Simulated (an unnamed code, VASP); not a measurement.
## BPt: VASP beside the unnamed code

```
B Pt
1.0
     0.00000    2.26323    2.26323
     2.26323    0.00000    2.26323
     2.26323    2.26323    0.00000
B Pt
1 1
Direct
  0.50000 0.50000 0.50000
  0.00000 0.00000 0.00000
```

Change from the starting cell: species swapped into the AlN type (Fm-3m, No. 225).

Alike in both runs: task relaxation of cell and atoms; functional PBE; k mesh 22 × 22 × 22; occupations gaussian, width 0.1 eV; no spin polarisation.

```csv
,VASP,unnamed code
version,VASP 6.6.1,unnamed code
potentials or method,"VASP PAW PBE potentials, release 64 (B, Pt), cutoff 600 eV","scalar-relativistic, plane waves, PAW"
valence electrons in the cell,13,21
```

VASP gave:

```
gap on the k mesh at the Fermi level, each at its own relaxed structure (eV) : none
relaxed volume (Å³/atom)                                                     : 11.63
relaxed cell length with the largest relative difference (Å)                 : 3.204
```

**Question.** What did the unnamed code give for the same quantities?

**Answer.** gap on the k mesh at the Fermi level, each at its own relaxed structure (eV): none; relaxed volume (Å³/atom): 11.64; relaxed cell length with the largest relative difference (Å): 3.205.

A gap of «none» marks a metal or a gap that the smearing closes. VASP's potentials hold 13 valence electrons a cell and the unnamed code's 21, so a difference there can come from the potentials and not from the codes.

Neither program's run includes spin-orbit coupling.

Run times:

|  | VASP | unnamed code |
| --- | --- | --- |
| wall time | not given | 27 s |
| run on | 1 core | 1 thread |
| processor | Intel Xeon Platinum 8481C (Sapphire Rapids) | Intel Xeon Platinum 8259CL (Skylake/Cascade Lake) |
| launch command | `mpirun -np 1 vasp_std > vasp.out` | `dft run input.yaml --threads 1 --pin off --max-ram 2560MiB --backend cpu --events-out ev --progress --plain --runs-dir out` |

Each time is that of a single run on a host shared with other jobs, which can slow it. The unnamed code's time covers its whole relaxation, of 4 steps. The unnamed code was a development build. These times show the scale of the cost.
